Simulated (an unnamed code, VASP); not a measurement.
Two plane-wave programs on Ca2PbF6

The input INCAR:

```
PREC = Accurate ; ENCUT = 520
EDIFF = 1E-6 ; ISMEAR = 0
SIGMA = 0.1 ; LREAL = False
LASPH = True ; NELM = 100
ALGO = Normal ; ISIF = 2
LWAVE = False ; LCHARG = False
GGA = PE ; NBANDS = 48
```

KPOINTS

```
Automatic mesh
0
Gamma
  4 4 4
```

POSCAR

```
Ca2PbF6
1.0
    0.0000000000      4.4815187600      4.4815187600
    4.4815187600      0.0000000000      4.4815187600
    4.4815187600      4.4815187600      0.0000000000
Ca Pb F
2 1 6
Direct
    0.2500000000      0.2500000000      0.2500000000
    0.7500000000      0.7500000000      0.7500000000
    0.0000000000      0.0000000000      0.0000000000
    0.7500000000      0.2500000000      0.2500000000
    0.2500000000      0.7500000000      0.7500000000
    0.2500000000      0.7500000000      0.2500000000
    0.7500000000      0.2500000000      0.7500000000
    0.2500000000      0.2500000000      0.7500000000
    0.7500000000      0.7500000000      0.2500000000
```

Input for the unnamed code:

```yaml
crystal:
  lattice:
    - [0.0, 4.48151876, 4.48151876]
    - [4.48151876, 0.0, 4.48151876]
    - [4.48151876, 4.48151876, 0.0]
  atoms:
    - { symbol: Ca, position: [0.25, 0.25, 0.25] }
    - { symbol: Ca, position: [0.75, 0.75, 0.75] }
    - { symbol: Pb, position: [0.0, 0.0, 0.0] }
    - { symbol: F, position: [0.75, 0.25, 0.25] }
    - { symbol: F, position: [0.25, 0.75, 0.75] }
    - { symbol: F, position: [0.25, 0.75, 0.25] }
    - { symbol: F, position: [0.75, 0.25, 0.75] }
    - { symbol: F, position: [0.25, 0.25, 0.75] }
    - { symbol: F, position: [0.75, 0.75, 0.25] }
basis:
  ecutwfc: 420
kpoints:
  mp_grid: { grid: [4, 4, 4] }
hamiltonian:
  xc: pbe
scf:
  occupations: { method: gaussian, width: 0.1 }
  lower_state_search: "off"
output:
  forces: true
  stress: true
  eigenvalues: true
```

Change from the starting cell: ordered vacancies on the cation sites of perovskite (Fm-3m, No. 225).

Alike in both runs: task single point; functional PBE; k mesh 4 × 4 × 4; occupations gaussian, width 0.1 eV; no spin polarisation.

|  | VASP | unnamed code |
| --- | --- | --- |
| version | VASP 6.6.1 | unnamed code |
| potentials or method | VASP PAW PBE potentials, release 64 (Ca_sv, Pb_d, F) | scalar-relativistic, plane waves, PAW |
| plane-wave cutoff (eV) | 520 | 420 |
| valence electrons in the cell | 76 | 76 |

|  | VASP | unnamed code | unnamed code less VASP |
| --- | --- | --- | --- |
| gap on the k mesh at the Fermi level (eV) | 1.54 | 1.52 | -0.018 |
| least direct gap on the mesh (eV) | 1.72 | 1.70 | -0.014 |
| pressure (GPa) | -1.8 | -1.7 | +0.11 |

With one functional, cell and mesh, what is left measures potentials, basis and numerics.

Spin-orbit coupling is off throughout.

Time and hardware:

- unnamed code: 2.8 s of wall time on 1 thread of an Intel Xeon Platinum 8488C (Sapphire Rapids), started by `dft run input.yaml --threads 1 --pin off --max-ram 2048MiB --backend cpu --events-out ev --progress --plain --runs-dir out`.

Each run was timed once on a shared host, so it is rough. A run may also have computed things that aren't shown. The unnamed code was a development build. These times show the scale of the cost.
